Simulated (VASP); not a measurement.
Set up this calculation in VASP 6.6.1, as the native input.

| Quantity | Value |
| --- | --- |
| Task | single point |
| Functional | r2SCAN |
| Potentials or basis | VASP PAW PBE potentials, release 64 (Ta_pv, N) |
| Cutoff | 660 eV |
| k mesh | 24 × 24 × 20 |
| Occupations | gaussian, width 0.1 eV |
| Spin | no spin polarisation |
| Dipole correction | no |
| Further INCAR settings | ALGO = Normal; EDIFF = 1e-06; NBANDS = 15 |

TaN:

```
Ta N
1.0
     2.93616    0.00000    0.00000
    -1.46808    2.54279    0.00000
     0.00000    0.00000    2.88461
Ta N
1 1
Direct
  0.33333 0.66667 0.50000
  0.00000 0.00000 0.00000
```

The input as run:

POSCAR

```
TaN
1.0
    2.9361627325      0.0000000000      0.0000000000
   -1.4680813663      2.5427915160      0.0000000000
    0.0000000000      0.0000000000      2.8846138354
Ta N
1 1
Direct
    0.3333333333      0.6666666667      0.5000000000
    0.0000000000      0.0000000000      0.0000000000
```

INCAR.step1

```
PREC = Accurate ; ENCUT = 660
ISMEAR = 0 ; SIGMA = 0.1
LREAL = False ; LASPH = True
NELM = 120 ; NBANDS = 15
GGA = PE ; ALGO = Normal
EDIFF = 1E-5 ; LWAVE = True
LCHARG = False ; GGA_COMPAT = False
```

INCAR.step2

```
PREC = Accurate ; ENCUT = 660
EDIFF = 1E-6 ; ISMEAR = 0
SIGMA = 0.1 ; LREAL = False
LASPH = True ; NELM = 120
ALGO = Normal ; ISIF = 2
LWAVE = False ; LCHARG = False
METAGGA = R2SCAN ; LMIXTAU = True
NBANDS = 15 ; ISTART = 1
GGA_COMPAT = False
```

KPOINTS

```
Automatic mesh
0
Gamma
  24 24 20
```

Potentials or basis: VASP PAW PBE potentials, release 64 (Ta_pv, N).

Run with:

```sh
$ cat potpaw_PBE.64/Ta_pv/POTCAR potpaw_PBE.64/N/POTCAR > POTCAR
$ cp INCAR.step1 INCAR
$ mpirun -np 1 vasp_std > vasp.out
$ cp INCAR.step2 INCAR
$ mpirun -np 1 vasp_std > vasp.out
```

It gave:

```yaml
Pressure: 1.6 GPa
Band_gap_on_the_k_mesh: zero (bands 8 and 9 overlap by 0.48 eV)
```

Caveat: the PAW data sets were made with another functional, which shifts forces and pressure a little; spin-orbit coupling is left out, which moves the levels of the heavy elements.

Run time: 34 min on 1 thread of Oxide Virtual Turin-like Processor, on a shared host, peak memory 0.39 GiB.
